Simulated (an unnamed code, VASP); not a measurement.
**Al3InSb4 in VASP and in the unnamed code**

```xyz
8
Lattice="4.4725 0.0000 0.0000 0.0000 4.4725 0.0000 0.0000 0.0000 12.6406" Properties=species:S:1:pos:R:3 pbc="T T T"
Al    2.2363    2.2363    3.2554
Al    0.0000    0.0000    6.3203
Al    2.2363    2.2363    9.3852
In    0.0000    0.0000    0.0000
Sb    2.2363    0.0000    7.8520
Sb    0.0000    2.2363   10.8987
Sb    2.2363    0.0000    1.7418
Sb    0.0000    2.2363    4.7885
```

Alike in both runs: functional PBE; k mesh 6 × 6 × 4; occupations gaussian, width 0.02 eV; no spin polarisation.

The unnamed code relaxed the structure, and its values are those at the end. VASP's run is a single point on that final structure, the one shown.

```csv
,VASP,unnamed code
version,VASP 6.6.1,unnamed code
potentials or method,"VASP PAW PBE potentials, release 64 (Al, In_d, Sb), cutoff 500 eV","scalar-relativistic, plane waves, PAW"
valence electrons in the cell,42,82
```

```csv
,VASP,unnamed code,unnamed code less VASP
gap on the k mesh at the Fermi level (eV),0.73,0.72,-0.004
least direct gap on the mesh (eV),0.73,0.72,-0.004
pressure (GPa),0.1,0.0,-0.11
rms of the force components (eV/Å),0.006,0.000,-0.0054
```

With one functional, cell and mesh, what is left measures potentials, basis and numerics. VASP's potentials hold 42 valence electrons a cell and the unnamed code's 82, so a difference there can come from the potentials and not from the codes.

Spin-orbit coupling is off throughout.

Time and hardware:

|  | VASP | unnamed code |
| --- | --- | --- |
| wall time | not given | 172 s |
| run on | 1 core | 1 thread |
| processor | Intel Xeon 8259CL | Arm Neoverse V2 |
| launch command | `mpirun -np 1 vasp_std > vasp.out` | `dft run input.yaml --threads 1 --pin off --max-ram 2560MiB --backend cpu --events-out ev --progress --plain --runs-dir out` |

Each time is that of a single run on a host shared with other jobs, which can slow it. The unnamed code's time covers its whole relaxation, of 5 steps. The unnamed code was a development build. These times show the scale of the cost.
